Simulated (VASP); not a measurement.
# GaN in VASP: a series of runs

Runs on GaN. Level: PBE+D3(BJ). Tasks: single point.

Everything below comes from runs of VASP 6.6.1. Logs are shortened: lines on timing, memory, paths and dates and some standing lists are left out, and cuts for length are marked.

## 1. The cell of the first run

The cell holds a slab with vacuum, 16 atoms: a = 6.389 Å, b = 6.389 Å, c = 20.738 Å, α = 90.00°, β = 90.00°, γ = 120.00°.

## 2. Single point, PBE+D3(BJ)

INCAR

```
SYSTEM = GaN
PREC = Accurate ; ENCUT = 520
EDIFF = 1E-6 ; ISMEAR = 0
SIGMA = 0.05 ; LREAL = Auto
LASPH = .TRUE. ; NELM = 60
ALGO = Normal ; ISIF = 2
LWAVE = .FALSE. ; LCHARG = .TRUE.
LDIPOL = .TRUE. ; IDIPOL = 3
DIPOL = 0.5 0.5 0.283 ; GGA = PE
IVDW = 12 ; LELF = .TRUE.
LVHAR = .TRUE. ; LVACPOTAV = .TRUE.
NBANDS = 86
```

KPOINTS

```
Automatic mesh
0
G
  6 6 1
  0 0 0
```

POSCAR

```
GaN
1.0
    6.3894493824      0.0000000000      0.0000000000
   -3.1947246912      5.5334254814      0.0000000000
    0.0000000000      0.0000000000     20.7382304314
N Ga
8 8
Direct
    0.0000000000      0.0000000000      0.1928804877
    0.0000000000      0.5000000000      0.1928804877
    0.5000000000      0.0000000000      0.1928804877
    0.5000000000      0.5000000000      0.1928804877
    0.1666666667      0.3333333333      0.3586723783
    0.1666666667      0.8333333333      0.3586723783
    0.6666666667      0.3333333333      0.3586723783
    0.6666666667      0.8333333333      0.3586723783
    0.1666666667      0.3333333333      0.2243258152
    0.1666666667      0.8333333333      0.2243258152
    0.6666666667      0.3333333333      0.2243258152
    0.6666666667      0.8333333333      0.2243258152
    0.3333333333      0.1666666667      0.3553048440
    0.3333333333      0.6666666667      0.3553048440
    0.8333333333      0.1666666667      0.3553048440
    0.8333333333      0.6666666667      0.3553048440
```

Potentials or basis: VASP PAW PBE potentials, release 64 (N, Ga_d).

Started as:

```sh
> cat potpaw_PBE.64/N/POTCAR potpaw_PBE.64/Ga_d/POTCAR > POTCAR
> mpirun -np 1 vasp_std > vasp.out
```

OUTCAR:

```text
SYSTEM = GaN
   PREC = Accurate
   ENCUT = 520
   EDIFF = 1E-6
   ISMEAR = 0
   LREAL = Auto
   LASPH = .TRUE.
   NELM = 60
   ISIF = 2
   GGA = PE
   IVDW = 12
 IVDW          = 12

 ion  position               nearest neighbor table
   1  0.000  0.000  0.193-  12 1.96   9 1.96  10 1.96
   2  0.000  0.500  0.193-  11 1.96  10 1.96   9 1.96
   3  0.500  0.000  0.193-  10 1.96  11 1.96  12 1.96
   4  0.500  0.500  0.193-   9 1.96  12 1.96  11 1.96
   5  0.167  0.333  0.359-  13 1.85  15 1.85  14 1.85
   6  0.167  0.833  0.359-  14 1.85  16 1.85  13 1.85
[... 8 lines left out ...]
  15  0.833  0.167  0.355-   7 1.85   5 1.85   8 1.85
  16  0.833  0.667  0.355-   8 1.85   6 1.85   7 1.85

  LATTYP: Found a hexagonal cell.
 ALAT       =     6.3894493824
 C/A-ratio  =     3.2456991503

  Lattice vectors:

 A1 = (   6.3894493824,   0.0000000000,   0.0000000000)
 A2 = (  -3.1947246912,   5.5334254814,   0.0000000000)
 A3 = (   0.0000000000,   0.0000000000,  20.7382304314)

Analysis of symmetry for initial positions (statically):
=====================================================================
 Subroutine PRICEL returns following result:

  LATTYP: Found a hexagonal cell.
 ALAT       =     3.1947246912
 C/A-ratio  =     6.4913983006

  Lattice vectors:

 A1 = (   3.1947246912,   0.0000000000,   0.0000000000)
 A2 = (  -1.5973623456,   2.7667127407,   0.0000000000)
 A3 = (   0.0000000000,   0.0000000000,  20.7382304314)

   4 primitive cells build up your supercell.

 Routine SETGRP: Setting up the symmetry group for a
 hexagonal supercell.

 Subroutine GETGRP returns: Found  6 space group operations
 (whereof  6 operations were pure point group operations)
 out of a pool of 24 trial point group operations.

The static configuration has the point symmetry C_3v.

Analysis of symmetry for dynamics (positions and initial velocities):
=====================================================================
 Subroutine PRICEL returns following result:

  LATTYP: Found a hexagonal cell.
 ALAT       =     3.1947246912
 C/A-ratio  =     6.4913983006

  Lattice vectors:

 A1 = (   3.1947246912,   0.0000000000,   0.0000000000)
 A2 = (  -1.5973623456,   2.7667127407,   0.0000000000)
 A3 = (   0.0000000000,   0.0000000000,  20.7382304314)

   4 primitive cells build up your supercell.

 Routine SETGRP: Setting up the symmetry group for a
 hexagonal supercell.

 Subroutine GETGRP returns: Found  6 space group operations
 (whereof  6 operations were pure point group operations)
 out of a pool of 24 trial point group operations.

The dynamic configuration has the point symmetry C_3v.

 Subroutine INISYM returns: Found  6 space group operations
 (whereof  6 operations are pure point group operations),
 and found     4 'primitive' translations

----------------------------------------------------------------------------------------

                                     Primitive cell

  volume of cell :     183.3028

  direct lattice vectors                    reciprocal lattice vectors
     3.194724691  0.000000000  0.000000000     0.313016018  0.180719882  0.000000000
    -1.597362346  2.766712741  0.000000000     0.000000000  0.361439764  0.000000000
     0.000000000  0.000000000 20.738230431     0.000000000  0.000000000  0.048220122

  length of vectors
     3.194724691  3.194724691 20.738230431     0.361439764  0.361439764  0.048220122

  position of ions in fractional coordinates (direct lattice)
     0.000000000  0.000000000  0.192880488
     0.333333333  0.666666667  0.358672378
     0.333333333  0.666666667  0.224325815
     0.666666667  0.333333333  0.355304844

  ion indices of the primitive-cell ions
   primitive index   ion index
                 1           1
                 2           6
                 3          10
                 4          15

----------------------------------------------------------------------------------------

 KPOINTS: Automatic mesh

Automatic generation of k-mesh.
 Grid dimensions read from file:
 generate k-points for:    6    6    1

 Generating k-lattice:

  Cartesian coordinates                     Fractional coordinates (reciprocal lattice)
     0.026084668  0.015059990  0.000000000     0.166666667  0.000000000  0.000000000
     0.000000000  0.030119980  0.000000000     0.000000000  0.166666667  0.000000000
     0.000000000  0.000000000  0.048220122     0.000000000  0.000000000  1.000000000

  Length of vectors
     0.030119980  0.030119980  0.048220122

  Shift w.r.t. Gamma in fractional coordinates (k-lattice)
     0.000000000  0.000000000  0.000000000

 Subroutine IBZKPT returns following result:
 ===========================================

 Found      7 irreducible k-points:

 Following reciprocal coordinates:
            Coordinates               Weight
  0.000000  0.000000  0.000000      1.000000
  0.166667 -0.000000  0.000000      6.000000
  0.333333 -0.000000  0.000000      6.000000
  0.500000 -0.000000  0.000000      3.000000
  0.166667  0.166667  0.000000      6.000000
  0.333333  0.166667  0.000000     12.000000
  0.333333  0.333333  0.000000      2.000000
   k-points           NKPTS =      7   k-points in BZ     NKDIM =      7   number of bands    NBANDS=     86
   number of dos      NEDOS =    301   number of ions     NIONS =     16
   total plane-waves  NPLWV = 368640
   dimension x,y,z NGX =    48 NGY =   48 NGZ =  160
   dimension x,y,z NGXF=    96 NGYF=   96 NGZF=  320
   ions per type =               8   8
   NGX,Y,Z   is equivalent  to a cutoff of  12.49, 12.49, 12.83 a.u.
   NGXF,Y,Z  is equivalent  to a cutoff of  24.98, 24.98, 25.65 a.u.
 SYSTEM =  GaN
   PREC   = accura    normal or accurate (medium, high low for compatibility)
   ISTART =      0    job   : 0-new  1-cont  2-samecut
   ICHARG =      2    charge: 1-file 2-atom 10-const
   ISPIN  =      1    spin polarized calculation?
   LNONCOLLINEAR =      F non collinear calculations
   LSORBIT =      F    spin-orbit coupling
   LASPH  =      T    aspherical Exc in radial PAW
   ENCUT  =  520.0 eV  38.22 Ry    6.18 a.u.  11.88 11.88 38.56*2*pi/ulx,y,z
   NELM   =     60;   NELMIN=  2; NELMDL= -5     # of ELM steps
   EDIFF  = 0.1E-05   stopping-criterion for ELM
   LREAL  =      T    real-space projection
   EDIFFG = 0.1E-04   stopping-criterion for IOM
   NSW    =      0    number of steps for IOM
[... 5 lines left out ...]
   TEBEG  =    0.0;   TEEND  =   0.0 temperature during run
   PSTRESS=    0.0 pullay stress
   NELECT =     144.0000    total number of electrons
   NUPDOWN=      -1.0000    fix difference up-down
   EMIN   =  10.00;   EMAX   =-10.00  energy-range for DOS
   EFERMI =   0.00;   METHOD = LEGACY
   ISMEAR =     0;   SIGMA  =   0.05  broadening in eV -4-tet -1-fermi 0-gaus
   EFERMI_NEDOS =   21; number of points for ismear=-14 and -15
   IALGO  =     38    algorithm
   IMIX   =      4    mixing-type and parameters
     AMIX     =   0.40;   BMIX     =  1.00
     AMIX_MAG =   1.60;   BMIX_MAG =  1.00
  volume/ion in A,a.u.               =      45.83       309.25
  Fermi-wavevector in a.u.,A,eV,Ry     =   0.951596  1.798256 12.320550  0.905535
  Thomas-Fermi vector in A             =   2.080081
   LORBIT       =      0    0 simple, 1 ext, 2 COOP (PROOUT), +10 PAW based schemes
   GGA     = PE    functional components
   LHFCALC =     F    Hartree Fock is set to
   AEXX    =    0.0000 exact exchange contribution
   IVDW    =    12    specifies the selected vdW correction
   LEPSILON=     F    determine dielectric tensor
   LRPA    =     F    only Hartree local field effects (RPA)
 non-spin polarized calculation
 Gauss-broadening in eV      SIGMA  =   0.05
  energy-cutoff  :      520.00
  volume of cell :      733.21
 maximum number of plane-waves:     19799
 NGX is ok and might be reduce to    48

 number of electron     143.9999964 magnetization

 dipolmoment           0.000000      0.000000     -0.746800 electrons x Angstroem

 Free energy of the ion-electron system (eV)
  ---------------------------------------------------
  ext. energy  EPLUGINS =         0.00000000
  ---------------------------------------------------
  free energy    TOTEN  =       -88.50020647 eV

  energy without entropy =      -88.50020325  energy(sigma->0) =      -88.50020486

 E-fermi :  -2.0767     XC(G=0):  -3.7039

 val. band max:       -2.2076925141   @ k =   0.0000   0.0000   0.0000
 cond. band min:      -1.9521511742   @ k =   0.0000   0.0000   0.0000
 fundamental gap:      0.2555413399
 Fermi energy:        -2.0767466090

 k-point     1 :       0.0000    0.0000    0.0000
  band No.  band energies     occupation
      1     -19.9804      2.00000
      2     -19.3084      2.00000
      3     -19.3084      2.00000
      4     -19.3084      2.00000
      5     -17.9489      2.00000
      6     -17.9489      2.00000
[... 76 lines left out ...]
     83       1.5180      0.00000
     84       1.5180      0.00000

 k-point     2 :       0.1667   -0.0000    0.0000
  band No.  band energies     occupation
      1     -19.9253      2.00000
      2     -19.3383      2.00000
      3     -19.3022      2.00000
      4     -19.3022      2.00000
      5     -17.9516      2.00000
      6     -17.9286      2.00000
[... 76 lines left out ...]
     83       1.7598      0.00000
     84       1.7598      0.00000

 k-point     3 :       0.3333   -0.0000    0.0000
  band No.  band energies     occupation
      1     -19.7787      2.00000
      2     -19.4336      2.00000
      3     -19.2897      2.00000
      4     -19.2897      2.00000
      5     -17.9519      2.00000
      6     -17.8994      2.00000
[... 76 lines left out ...]
     83       2.2675      0.00000
     84       2.2675      0.00000

 k-point     4 :       0.5000   -0.0000    0.0000
  band No.  band energies     occupation
      1     -19.5930      2.00000
      2     -19.5930      2.00000
      3     -19.2832      2.00000
      4     -19.2832      2.00000
      5     -17.9352      2.00000
      6     -17.9352      2.00000
[... 76 lines left out ...]
     83       2.4933      0.00000
     84       2.4933      0.00000

 k-point     5 :       0.1667    0.1667    0.0000
  band No.  band energies     occupation
      1     -19.8243      2.00000
      2     -19.3619      2.00000
      3     -19.3619      2.00000
      4     -19.2629      2.00000
      5     -17.9549      2.00000
      6     -17.8902      2.00000
[... 76 lines left out ...]
     83       1.9301      0.00000
     84       2.2538      0.00000

 k-point     6 :       0.3333    0.1667    0.0000
  band No.  band energies     occupation
      1     -19.6579      2.00000
      2     -19.4861      2.00000
      3     -19.3722      2.00000
      4     -19.2363      2.00000
      5     -17.9505      2.00000
      6     -17.9267      2.00000
[... 76 lines left out ...]
     83       2.3609      0.00000
     84       2.6241      0.00000

 k-point     7 :       0.3333    0.3333    0.0000
  band No.  band energies     occupation
      1     -19.5054      2.00000
      2     -19.5054      2.00000
      3     -19.5054      2.00000
      4     -19.2166      2.00000
      5     -17.9431      2.00000
      6     -17.9431      2.00000
[... 76 lines left out ...]
     83       2.5075      0.00000
     84       2.7702      0.00000
 [bands above 84 left out]

------------------------ aborting loop because EDIFF is reached ----------------------------------------

 Edisp (eV)   -2.30855

 E8    (eV) :    -0.9822

  FORCE on cell =-STRESS in cart. coord.  units (eV):
  Direction    XX          YY          ZZ          XY          YZ          ZX
  --------------------------------------------------------------------------------------
  -------------------------------------------------------------------------------------
  Total      -0.14479    -0.14479    -7.34852     0.00000     0.00000     0.00000
  in kB      -0.31640    -0.31640   -16.05762     0.00000     0.00000     0.00000
  external pressure =       -5.56 kB  Pullay stress =        0.00 kB

 VOLUME and BASIS-vectors are now :
 -----------------------------------------------------------------------------
  energy-cutoff  :      520.00
  volume of cell :      733.21
      direct lattice vectors                 reciprocal lattice vectors
     6.389449382  0.000000000  0.000000000     0.156508009  0.090359941  0.000000000
    -3.194724691  5.533425481  0.000000000     0.000000000  0.180719882  0.000000000
     0.000000000  0.000000000 20.738230431     0.000000000  0.000000000  0.048220122

 POSITION                                       TOTAL-FORCE (eV/Angst)
 -----------------------------------------------------------------------------------
      0.00000      0.00000      4.00000         0.000000     -0.000000      2.875432
     -1.59736      2.76671      4.00000         0.000000     -0.000000      2.875432
      3.19472      0.00000      4.00000        -0.000000     -0.000000      2.875432
      1.59736      2.76671      4.00000         0.000000      0.000000      2.875432
      0.00000      1.84448      7.43823        -0.000000      0.000000      0.008621
     -1.59736      4.61119      7.43823        -0.000000      0.000000      0.008621
[... 8 lines left out ...]
      4.79209      0.92224      7.36839        -0.000000     -0.000000      0.010978
      3.19472      3.68895      7.36839        -0.000000     -0.000000      0.010978
 -----------------------------------------------------------------------------------
    total drift:                               -0.000012      0.000015     -0.011234

  FREE ENERGIE OF THE ION-ELECTRON SYSTEM (eV)
  ---------------------------------------------------
  free  energy   TOTEN  =       -90.8087612252 eV

  energy  without entropy=      -90.8087580042  energy(sigma->0) =      -90.80875961

 vacuum level on the upper side and lower side of the slab         0.937         4.759
```

Wall time 19 min (1 thread of Intel Xeon Platinum 8488C (Sapphire Rapids), shared host); peak memory 0.85 GiB.

Results:

```
Free energy                : -90.8088 eV
Largest force              : 2.895 eV/Å
Band gap on the k mesh     : 0.26 eV
Dispersion energy per atom : -0.144 eV
```

Forces on the atoms (eV/Å):
```
N    0.000  0.000  2.875
N    0.000  0.000  2.875
N    0.000  0.000  2.875
N    0.000  0.000  2.875
N    0.000  0.000  0.009
N    0.000  0.000  0.009
N    0.000  0.000  0.009
N    0.000  0.000  0.009
Ga   0.000  0.000 -2.895
Ga   0.000  0.000 -2.895
Ga   0.000  0.000 -2.895
Ga   0.000  0.000 -2.895
Ga   0.000  0.000  0.011
Ga   0.000  0.000  0.011
Ga   0.000  0.000  0.011
Ga   0.000  0.000  0.011
```

Levels at points of the mesh, in eV from the valence-band top:
```csv
k point,band 69,band 70,band 71,band 72,band 73,band 74,band 75,band 76
"(0.00, 0.00, 0.00)",-1.07,-1.07,0.00,0.00,0.26,1.67,1.67,1.67
"(0.50, 0.00, 0.00)",-0.90,-0.90,-0.75,-0.75,1.80,1.80,2.25,2.25
```

Caveat: semilocal functionals underestimate gaps, and a narrow one can read as zero.

## 3. Single point, PBE+D3(BJ)

INCAR

```
ALGO = Normal
DIPOL = 0.5 0.5 0.283
EDIFF = 1E-6
ENCUT = 520
GGA = PE
IDIPOL = 3
ISIF = 2
ISMEAR = 0
IVDW = 12
LASPH = T
LCHARG = F
LDIPOL = T
LREAL = Auto
LWAVE = F
NBANDS = 86
NELM = 60
PREC = Accurate
SIGMA = 0.05
```

KPOINTS

```
k-points
0
Gamma
  6 6 1
```

POSCAR is that of step 2.

Potentials or basis: VASP PAW PBE potentials, release 64 (N, Ga_d).

Started as:

```sh
> cat potpaw_PBE.64/N/POTCAR potpaw_PBE.64/Ga_d/POTCAR > POTCAR
> mpirun -np 1 vasp_std > vasp.out
```

Wall time 19 min (1 thread of Intel Xeon Platinum 8488C (Sapphire Rapids), shared host); peak memory 0.85 GiB.

It converged, with:

```
Free energy                : -90.8088 eV
Largest force              : 2.895 eV/Å
Band gap on the k mesh     : 0.26 eV
Dispersion energy per atom : -0.144 eV
```

Forces on the atoms (eV/Å):
```
N    0.000  0.000  2.875
N    0.000  0.000  2.875
N    0.000  0.000  2.875
N    0.000  0.000  2.875
N    0.000  0.000  0.009
N    0.000  0.000  0.009
N    0.000  0.000  0.009
N    0.000  0.000  0.009
Ga   0.000  0.000 -2.895
Ga   0.000  0.000 -2.895
Ga   0.000  0.000 -2.895
Ga   0.000  0.000 -2.895
Ga   0.000  0.000  0.011
Ga   0.000  0.000  0.011
Ga   0.000  0.000  0.011
Ga   0.000  0.000  0.011
```

Levels at points of the mesh, in eV from the valence-band top:
```csv
k point,band 68,band 69,band 70,band 71,band 72,band 73,band 74,band 75,band 76,band 77
"(0.00, 0.00, 0.00)",-1.07,-1.07,-1.07,0.00,0.00,0.26,1.67,1.67,1.67,2.33
"(0.50, 0.00, 0.00)",-1.71,-0.90,-0.90,-0.75,-0.75,1.80,1.80,2.25,2.25,3.00
```

Caveat: semilocal functionals underestimate gaps, and a narrow one can read as zero.
